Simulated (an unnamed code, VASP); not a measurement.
## C41O: VASP beside the unnamed code

```xyz
42
Lattice="7.2946 0.0000 0.0000 -3.3318 7.8620 0.0000 0.0000 0.0000 23.5810" Properties=species:S:1:pos:R:3 pbc="T T T"
C     1.2689    1.3106    4.0000
C    -0.3970    5.2416    4.0000
C     4.9162    1.3106    4.0000
C     3.2504    5.2416    4.0000
C     0.7125    2.6204    4.0000
C    -0.9534    6.5515    4.0000
C     4.3598    2.6204    4.0000
C     2.6940    6.5515    4.0000
C     0.4360    3.2761    5.2325
C    -1.2299    7.2071    5.2325
C     4.0833    3.2761    5.2325
C     2.4174    7.2071    5.2325
C     1.5455    0.6549    5.2325
C    -0.1204    4.5859    5.2325
C     5.1928    0.6549    5.2325
C     3.5269    4.5859    5.2325
C     1.2651    1.3181    6.4645
C    -0.4007    5.2492    6.4645
C     4.9125    1.3181    6.4645
C     3.2466    5.2492    6.4645
C     0.7163    2.6129    6.4645
C    -0.9496    6.5439    6.4645
C     4.3636    2.6129    6.4645
C     2.6977    6.5439    6.4645
C     0.4304    3.2889    7.7020
C    -1.2355    7.2199    7.7020
C     4.0777    3.2889    7.7020
C     2.4118    7.2199    7.7020
C     1.5511    0.6421    7.7020
C    -0.1148    4.5732    7.7020
C     5.1984    0.6421    7.7020
C     3.5325    4.5732    7.7020
C     1.2324    1.3933    8.8310
C    -0.4335    5.3243    8.8310
C     4.8797    1.3933    8.8310
C     3.2138    5.3243    8.8310
C     0.7491    2.5377    8.8310
C    -0.9168    6.4687    8.8310
C     4.3964    2.5377    8.8310
C     2.7305    6.4687    8.8310
C    -0.0171    4.3415   13.2810
O    -0.0171    4.3415   12.1310
```

Alike in both runs: task single point; functional PBE; dispersion D3(BJ); k mesh 4 × 4 × 1; occupations gaussian, width 0.05 eV; no spin polarisation.

```csv
,VASP,unnamed code
version,VASP 6.6.1,unnamed code
potentials or method,"VASP PAW PBE potentials, release 64 (C, O)","scalar-relativistic, plane waves, PAW"
plane-wave cutoff (eV),520,420
valence electrons in the cell,170,170
```

|  | VASP | unnamed code | unnamed code less VASP |
| --- | --- | --- | --- |
| gap on the k mesh at the Fermi level (eV) | 0.01 | 0.01 | 0.000 |
| least direct gap on the mesh (eV) | 0.03 | 0.03 | +0.004 |
| rms of the force components (eV/Å) | 1.717 | 1.732 | +0.0144 |

Noted on VASP's run: the standard files for N, O and F lose accuracy on very short bonds.

Run times:

|  | VASP | unnamed code |
| --- | --- | --- |
| wall time | not given | 93 s |
| run on | 1 MPI rank | 4 threads |
| processor | AMD EPYC 7R13 (Zen 3) | Arm Neoverse N1 |
| GPUs | 1 NVIDIA H100 GPU | none |
| launch command | `mpirun -np 1 vasp_std > vasp.out` | `dft run input.yaml --threads 4 --pin off --max-ram 12288MiB --backend cpu --events-out ev --progress --plain --runs-dir out` |

Each run was timed once on a host shared with other jobs, which can slow it. A run may also have computed things that aren't shown. The unnamed code was a development build. These times show the scale of the cost.
